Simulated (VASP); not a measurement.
# CmN2 (P-3m1) in VASP: notebook

CmN2 is run at these levels: PBEsol; tasks: single point.

All numbers are computed with VASP 6.6.1; they aren't measurements. Logs are shortened: lines on timing, memory, paths and dates and some standing lists are left out, and cuts for length are marked.

## Step 1: The cell of the first run

The structure is trigonal, space group P-3m1 (No. 164). The conventional cell has a = 3.441 Å, b = 3.441 Å, c = 7.526 Å, α = 90.00°, β = 90.00°, γ = 120.00°. Within 2.9 Å of Cm (site symmetry -3m) lie 6 N at 2.16 Å. Within 2.9 Å of N (site symmetry 3m) lie 3 Cm at 2.16 Å and 3 N at 2.61 Å.

## Step 2: Single point, PBEsol, collinear spin

The input, INCAR:

```
SYSTEM = CmN2
  PREC = Accurate
  ENCUT = 520
  EDIFF = 1E-6
  ISMEAR = 0
  SIGMA = 0.05
  LREAL = .False.
  LASPH = .True.
  NELM = 150
  ALGO = Normal
  ISIF = 2
  LWAVE = .False.
  LCHARG = .False.
  ISPIN = 2
  MAGMOM = 5.03 0 0
  LORBIT = 11
  LMAXMIX = 6
  GGA = PS
  NBANDS = 25
```

The input, KPOINTS:

```
regular mesh
0
Gamma
  10 10 4
  0 0 0
```

The input, POSCAR:

```
CmN2
1.0
    3.4408608885      0.0000000000      0.0000000000
   -1.7204304443      2.9798729403      0.0000000000
    0.0000000000      0.0000000000      7.5258159939
Cm N
1 2
Direct
    0.0000000000      0.0000000000      0.0000000000
    0.3333333333      0.6666666667      0.1126985535
    0.6666666667      0.3333333333      0.8873014465
```

Potentials or basis: VASP PAW PBE potentials, release 64 (Cm, N).

On the command line:

```bash
$ cat potpaw_PBE.64/Cm/POTCAR potpaw_PBE.64/N/POTCAR > POTCAR
$ mpirun -np 1 vasp_std > vasp.out
```

OUTCAR:

```text
SYSTEM = CmN2
   PREC = Accurate
   ENCUT = 520
   EDIFF = 1E-6
   ISMEAR = 0
   LREAL = .False.
   LASPH = .True.
   NELM = 150
   ISIF = 2
   ISPIN = 2
   LORBIT = 11
   GGA = PS

 ion  position               nearest neighbor table
   1  0.000  0.000  0.000-   2 2.16   3 2.16   2 2.16   3 2.16   3 2.16   2 2.16
   2  0.333  0.667  0.113-   1 2.16   1 2.16   1 2.16
   3  0.667  0.333  0.887-   1 2.16   1 2.16   1 2.16

  LATTYP: Found a hexagonal cell.
 ALAT       =     3.4408608885
 C/A-ratio  =     2.1871898451

  Lattice vectors:

 A1 = (   3.4408608885,   0.0000000000,   0.0000000000)
 A2 = (  -1.7204304443,   2.9798729403,   0.0000000000)
 A3 = (   0.0000000000,   0.0000000000,   7.5258159939)

Analysis of symmetry for initial positions (statically):
=====================================================================
 Subroutine PRICEL returns:
 Original cell was already a primitive cell.

 Routine SETGRP: Setting up the symmetry group for a
 hexagonal supercell.

 Subroutine GETGRP returns: Found 12 space group operations
 (whereof 12 operations were pure point group operations)
 out of a pool of 24 trial point group operations.

The static configuration has the point symmetry D_3d.

Analysis of symmetry for dynamics (positions and initial velocities):
=====================================================================
 Subroutine PRICEL returns:
 Original cell was already a primitive cell.

 Routine SETGRP: Setting up the symmetry group for a
 hexagonal supercell.

 Subroutine GETGRP returns: Found 12 space group operations
 (whereof 12 operations were pure point group operations)
 out of a pool of 24 trial point group operations.

The dynamic configuration has the point symmetry D_3d.

Analysis of structural, dynamic, and magnetic symmetry:
=====================================================================
 Subroutine PRICEL returns:
 Original cell was already a primitive cell.

 Routine SETGRP: Setting up the symmetry group for a
 hexagonal supercell.

 Subroutine GETGRP returns: Found 12 space group operations
 (whereof 12 operations were pure point group operations)
 out of a pool of 24 trial point group operations.

The overall configuration has the point symmetry D_3d.

 Subroutine INISYM returns: Found 12 space group operations
 (whereof 12 operations are pure point group operations),
 and found     1 'primitive' translations

----------------------------------------------------------------------------------------

                                     Primitive cell

  volume of cell :      77.1647

  direct lattice vectors                    reciprocal lattice vectors
     3.440860889  0.000000000  0.000000000     0.290624943  0.167792389  0.000000000
    -1.720430444  2.979872940  0.000000000     0.000000000  0.335584778  0.000000000
     0.000000000  0.000000000  7.525815994     0.000000000  0.000000000  0.132875957

  length of vectors
     3.440860889  3.440860888  7.525815994     0.335584778  0.335584778  0.132875957

  position of ions in fractional coordinates (direct lattice)
     0.000000000  0.000000000  0.000000000
     0.333333333  0.666666667  0.112698554
     0.666666667  0.333333333  0.887301446

  ion indices of the primitive-cell ions
   primitive index   ion index
                 1           1
                 2           2
                 3           3

----------------------------------------------------------------------------------------

 KPOINTS: regular mesh

Automatic generation of k-mesh.
 Grid dimensions read from file:
 generate k-points for:   10   10    4

 Generating k-lattice:

  Cartesian coordinates                     Fractional coordinates (reciprocal lattice)
     0.029062494  0.016779239  0.000000000     0.100000000  0.000000000  0.000000000
     0.000000000  0.033558478  0.000000000     0.000000000  0.100000000  0.000000000
     0.000000000  0.000000000  0.033218989     0.000000000  0.000000000  0.250000000

  Length of vectors
     0.033558478  0.033558478  0.033218989

  Shift w.r.t. Gamma in fractional coordinates (k-lattice)
     0.000000000  0.000000000  0.000000000

 Subroutine IBZKPT returns following result:
 ===========================================

 Found     50 irreducible k-points:

 Following reciprocal coordinates:
            Coordinates               Weight
  0.000000  0.000000  0.000000      1.000000
  0.100000  0.000000  0.000000      6.000000
  0.200000  0.000000  0.000000      6.000000
  0.300000  0.000000  0.000000      6.000000
  0.400000  0.000000  0.000000      6.000000
  0.500000  0.000000  0.000000      3.000000
[... 16 lines left out ...]
  0.000000  0.400000  0.250000      6.000000
  0.500000  0.000000  0.250000      6.000000
 [... further k-points ...]
   k-points           NKPTS =     50   k-points in BZ     NKDIM =     50   number of bands    NBANDS=     25
   number of dos      NEDOS =    301   number of ions     NIONS =      3
   total plane-waves  NPLWV =  43904
   dimension x,y,z NGX =    28 NGY =   28 NGZ =   56
   dimension x,y,z NGXF=    56 NGYF=   56 NGZF=  112
   ions per type =               1   2
   NGX,Y,Z   is equivalent  to a cutoff of  13.53, 13.53, 12.37 a.u.
   NGXF,Y,Z  is equivalent  to a cutoff of  27.06, 27.06, 24.74 a.u.
 SYSTEM =  CmN2
   PREC   = accura    normal or accurate (medium, high low for compatibility)
   ISTART =      0    job   : 0-new  1-cont  2-samecut
   ICHARG =      2    charge: 1-file 2-atom 10-const
   ISPIN  =      2    spin polarized calculation?
   LNONCOLLINEAR =      F non collinear calculations
   LSORBIT =      F    spin-orbit coupling
   LASPH  =      T    aspherical Exc in radial PAW
   ENCUT  =  520.0 eV  38.22 Ry    6.18 a.u.   6.40  6.40 13.99*2*pi/ulx,y,z
   NELM   =    150;   NELMIN=  2; NELMDL= -5     # of ELM steps
   EDIFF  = 0.1E-05   stopping-criterion for ELM
   LREAL  =      F    real-space projection
   EDIFFG = 0.1E-04   stopping-criterion for IOM
   NSW    =      0    number of steps for IOM
   IBRION =     -1    ionic relax: 0-MD 1-quasi-New 2-CG
   NFREE  =      0    steps in history (QN), initial steepest desc. (CG)
   ISIF   =      2    stress and relaxation
   ISYM   =      2    0-nonsym 1-usesym 2-fastsym
   POTIM  = 0.5000    time-step for ionic-motion
   TEBEG  =    0.0;   TEEND  =   0.0 temperature during run
   PSTRESS=    0.0 pullay stress
   NELECT =      28.0000    total number of electrons
   NUPDOWN=      -1.0000    fix difference up-down
   EMIN   =  10.00;   EMAX   =-10.00  energy-range for DOS
   EFERMI =   0.00;   METHOD = LEGACY
   ISMEAR =     0;   SIGMA  =   0.05  broadening in eV -4-tet -1-fermi 0-gaus
   EFERMI_NEDOS =   21; number of points for ismear=-14 and -15
   IALGO  =     38    algorithm
   IMIX   =      4    mixing-type and parameters
     AMIX     =   0.40;   BMIX     =  1.00
     AMIX_MAG =   1.60;   BMIX_MAG =  1.00
  volume/ion in A,a.u.               =      25.72       173.58
  Fermi-wavevector in a.u.,A,eV,Ry     =   1.167673  2.206583 18.551013  1.363461
  Thomas-Fermi vector in A             =   2.304170
   LORBIT       =     11    0 simple, 1 ext, 2 COOP (PROOUT), +10 PAW based schemes
   GGA     = PS    functional components
   LHFCALC =     F    Hartree Fock is set to
   AEXX    =    0.0000 exact exchange contribution
   IVDW    =     0    specifies the selected vdW correction
   LEPSILON=     F    determine dielectric tensor
   LRPA    =     F    only Hartree local field effects (RPA)
 spin polarized calculation
 Gauss-broadening in eV      SIGMA  =   0.05
  energy-cutoff  :      520.00
  volume of cell :       77.16
 maximum number of plane-waves:      2103
 NGX is ok and might be reduce to    28
   NGX = 13   NGY = 13   NGZ = 27

 number of electron      28.0000000 magnetization       4.0000163

 Free energy of the ion-electron system (eV)
  ---------------------------------------------------
  ext. energy  EPLUGINS =         0.00000000
  ---------------------------------------------------
  free energy    TOTEN  =       -35.70632166 eV

  energy without entropy =      -35.70632085  energy(sigma->0) =      -35.70632125

 E-fermi :   1.2566     XC(G=0):  -7.2312

 val. band max:        1.1128082854   @ k =   0.3000   0.2000   0.0000
 cond. band min:       1.3936289762   @ k =   0.3000   0.1000   0.0000
 fundamental gap:      0.2808206908
 Fermi energy:         1.2566106466

 spin component 1

 k-point     1 :       0.0000    0.0000    0.0000
  band No.  band energies     occupation
      1     -49.2773      1.00000
      2     -19.5894      1.00000
      3     -18.7404      1.00000
      4     -18.7404      1.00000
      5     -12.7477      1.00000
      6      -9.5842      1.00000
[... 17 lines left out ...]
     24       9.2412      0.00000
     25      12.6157      0.00000

 k-point     2 :       0.1000    0.0000    0.0000
  band No.  band energies     occupation
      1     -49.2701      1.00000
      2     -19.5445      1.00000
      3     -19.0534      1.00000
      4     -18.7851      1.00000
      5     -12.3198      1.00000
      6      -9.8107      1.00000
[... 17 lines left out ...]
     24       9.2212      0.00000
     25      12.5240      0.00000

 k-point     3 :       0.2000    0.0000    0.0000
  band No.  band energies     occupation
      1     -49.2511      1.00000
      2     -19.7447      1.00000
      3     -19.4084      1.00000
      4     -18.8993      1.00000
      5     -11.4534      1.00000
      6     -10.1998      1.00000
[... 552 lines left out ...]
 k-point    23 :       0.0000    0.4000    0.2500
  band No.  band energies     occupation
      1     -49.2081      1.00000
      2     -20.8793      1.00000
      3     -19.1423      1.00000
      4     -19.1016      1.00000
      5     -11.7575      1.00000
      6      -8.8608      1.00000
[... 17 lines left out ...]
     24      11.1858      0.00000
     25      12.3080      0.00000

 k-point    24 :       0.5000    0.0000    0.2500
  band No.  band energies     occupation
      1     -49.2008      1.00000
      2     -21.0426      1.00000
      3     -19.1822      1.00000
      4     -19.0437      1.00000
      5     -11.9125      1.00000
      6      -8.5148      1.00000
[... 17 lines left out ...]
     24      10.3384      0.00000
     25      11.9118      0.00000

 [... further k-points ...]

 spin component 2

 k-point     1 :       0.0000    0.0000    0.0000
  band No.  band energies     occupation
      1     -46.5979      1.00000
      2     -18.0190      1.00000
      3     -16.8859      1.00000
      4     -16.8859      1.00000
      5     -13.2975      1.00000
      6      -9.8460      1.00000
[... 17 lines left out ...]
     24       9.0686      0.00000
     25      12.8070      0.00000

 k-point     2 :       0.1000    0.0000    0.0000
  band No.  band energies     occupation
      1     -46.5889      1.00000
      2     -17.9565      1.00000
      3     -17.3857      1.00000
      4     -16.9418      1.00000
      5     -12.7018      1.00000
      6     -10.1073      1.00000
[... 17 lines left out ...]
     24       9.0759      0.00000
     25      12.6905      0.00000

 k-point     3 :       0.2000    0.0000    0.0000
  band No.  band energies     occupation
      1     -46.5651      1.00000
      2     -18.3276      1.00000
      3     -17.7555      1.00000
      4     -17.0840      1.00000
      5     -11.7215      1.00000
      6     -10.5024      1.00000
[... 552 lines left out ...]
 k-point    23 :       0.0000    0.4000    0.2500
  band No.  band energies     occupation
      1     -46.5114      1.00000
      2     -19.6843      1.00000
      3     -17.3817      1.00000
      4     -17.2615      1.00000
      5     -12.3781      1.00000
      6      -8.9185      1.00000
[... 17 lines left out ...]
     24      11.2701      0.00000
     25      12.3728      0.00000

 k-point    24 :       0.5000    0.0000    0.2500
  band No.  band energies     occupation
      1     -46.5022      1.00000
      2     -19.8707      1.00000
      3     -17.4301      1.00000
      4     -17.1586      1.00000
      5     -12.5837      1.00000
      6      -8.5659      1.00000
[... 17 lines left out ...]
     24      10.4058      0.00000
     25      11.9171      0.00000

 [... further k-points ...]
[... 5 lines left out ...]
  --------------------------------------------------------------------------------------
  -------------------------------------------------------------------------------------
  Total       -0.1470385     -0.1470385     -0.0493609      0.0000000     -0.0000000     -0.0000000
  in kB       -3.0529754     -3.0529754     -1.0248855      0.0000000     -0.0000000     -0.0000000
  external PRESSURE =      -2.3769454 kB  Pullay stress =       0.0000000 kB

 VOLUME and BASIS-vectors are now :
 -----------------------------------------------------------------------------
  energy-cutoff  :      520.00
  volume of cell :       77.16
      direct lattice vectors                 reciprocal lattice vectors
     3.440860889  0.000000000  0.000000000     0.290624943  0.167792389  0.000000000
    -1.720430444  2.979872940  0.000000000     0.000000000  0.335584778  0.000000000
     0.000000000  0.000000000  7.525815994     0.000000000  0.000000000  0.132875957

 POSITION                                       TOTAL-FORCE (eV/Angst)
 -----------------------------------------------------------------------------------
      0.00000      0.00000      0.00000        -0.000000      0.000000      0.000000
     -0.00000      1.98658      0.84815         0.000000     -0.000000      0.020650
      1.72043      0.99329      6.67767        -0.000000      0.000000     -0.020650
 -----------------------------------------------------------------------------------
    total drift:                               -0.000000     -0.000000      0.000000

  FREE ENERGIE OF THE ION-ELECTRON SYSTEM (eV)
  ---------------------------------------------------
  free  energy   TOTEN  =       -35.7063216632 eV

  energy  without entropy=      -35.7063208464  energy(sigma->0) =      -35.70632125

 total charge

# of ion       s       p       d       f       tot
--------------------------------------------------
    1        2.225   6.292   1.419   7.046  16.982
    2        1.308   2.319   0.000   0.000   3.627
    3        1.308   2.319   0.000   0.000   3.627
--------------------------------------------------
tot          4.841  10.930   1.419   7.046  24.235

 magnetization (x)

# of ion       s       p       d       f       tot
--------------------------------------------------
    1        0.019  -0.122   0.082   4.972   4.951
    2       -0.016  -0.401   0.000   0.000  -0.418
    3       -0.016  -0.401   0.000   0.000  -0.418
--------------------------------------------------
tot         -0.014  -0.925   0.082   4.972   4.115
```

Run time: 3.5 min. Hardware: 1 thread of Intel Xeon Platinum 8488C (Sapphire Rapids), shared host; peak memory 0.34 GiB.

Results:

```
Free energy                                           : -35.7063 eV
Pressure                                              : -0.2 GPa
Largest force                                         : 0.021 eV/Å
Band gap on the k mesh                                : 0.28 eV (least direct gap 0.36 eV)
Net moment                                            : 4.00 μB per cell
Site moments                                          : Cm +4.95; N -0.42 μB
Valence electrons inside the program's atomic spheres : Cm 16.98; N 3.63
```

Forces in eV/Å, atoms in the order of the input:
```
Cm   0.000  0.000  0.000
N    0.000  0.000  0.021
N    0.000  0.000 -0.021
```

Caveat: the magnetic or orbital state may not be the lowest; the PAW data sets were made with another functional, which shifts forces and pressure a little; spin-orbit coupling is left out, which moves the levels of the heavy elements.

(Continued in part 2 of 2.)
